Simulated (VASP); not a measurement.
Set up this calculation in VASP 6.6.1, as the native input.

```yaml
Task: relaxation of cell and atoms
Functional: PBE
Potentials_or_basis: VASP PAW PBE potentials, release 64 (Zn, Cd, Se, S)
Cutoff: 500 eV
k_mesh: 3 × 3 × 2
Occupations: gaussian, width 0.15 eV
Spin: no spin polarisation
Dipole_correction: no
Further_INCAR_settings: ALGO = Normal; EDIFF = 1e-07; IBRION = 2; EDIFFG = -0.08; NSW = 36; ISIF = 3
```

The structure of ZnCd2SeS2 lies in POSCAR:

```
ZnCd2SeS2
1.0
    4.4228675600      0.0000000000      0.0000000000
   -2.2114337800      3.8303156600      0.0000000000
    0.0000000000      0.0000000000      7.3004193500
Zn Cd Se S
1 2 1 2
Direct
    0.0000000000      0.0000000000      0.5000000000
    0.3333333300      0.6666666700      0.3316380100
    0.6666666700      0.3333333300      0.6683619900
    0.0000000000      0.0000000000      0.0000000000
    0.3333333300      0.6666666700      0.7380549900
    0.6666666700      0.3333333300      0.2619450100
```

The cell was generated, and may not be a known phase.

These files were run (other wordings do the same):

INCAR

```
PREC     = Accurate       # precision mode
ENCUT    = 500            # plane-wave cutoff, eV
EDIFF    = 1E-7           # SCF threshold, eV
ISMEAR   = 0              # smearing method
SIGMA    = 0.15           # smearing width, eV
LREAL    = False          # projectors in reciprocal space
LASPH    = True           # aspherical terms in the spheres
NELM     = 120            # most SCF steps
ALGO     = Normal         # electronic algorithm
ISIF     = 3              # what is computed and relaxed
LWAVE    = False          # write WAVECAR
LCHARG   = False          # write CHGCAR
GGA      = PE             # functional
IBRION   = 2              # ionic algorithm
NSW      = 36             # ionic steps
EDIFFG   = -0.08          # ionic threshold
GGA_COMPAT= False        
NELMIN   = 4
```

KPOINTS

```
Automatic mesh
0
Gamma
  3 3 2
```

Potentials or basis: VASP PAW PBE potentials, release 64 (Zn, Cd, Se, S).

The run is started by

```console
$ cat potpaw_PBE.64/Zn/POTCAR potpaw_PBE.64/Cd/POTCAR potpaw_PBE.64/Se/POTCAR potpaw_PBE.64/S/POTCAR > POTCAR
$ mpirun -np 1 vasp_std > vasp.out
```

Results of the run:

- Relaxed volume: 20.44 Å³/atom
- Relaxed cell: a = 5.216 Å, b = 5.216 Å, c = 5.205 Å, α = 90.00°, β = 90.00°, γ = 120.00°
- Space group after relaxing (to 0.1 Å): P-3m1 (No. 164)
- Energy gained by relaxing: 250.8 meV/atom
- Ionic steps: 16
- Pressure after relaxing: 0.3 GPa
- Largest force after relaxing: 0.038 eV/Å
- Band gap on the k mesh: zero (bands 27 and 28 overlap by 0.45 eV)

Caveat: the k points lie up to 0.60 Å⁻¹ apart in the final cell; semilocal functionals underestimate gaps, and a narrow one can read as zero; a cell axis changed by over 15 % at a fixed basis, so the end point is rough; the relaxation stopped at a loose force limit of 0.08 eV/Å, so its end isn't a converged minimum.

It took 6.5 min on 1 thread of Intel Xeon 8481C, on a shared host, peak memory 0.25 GiB.
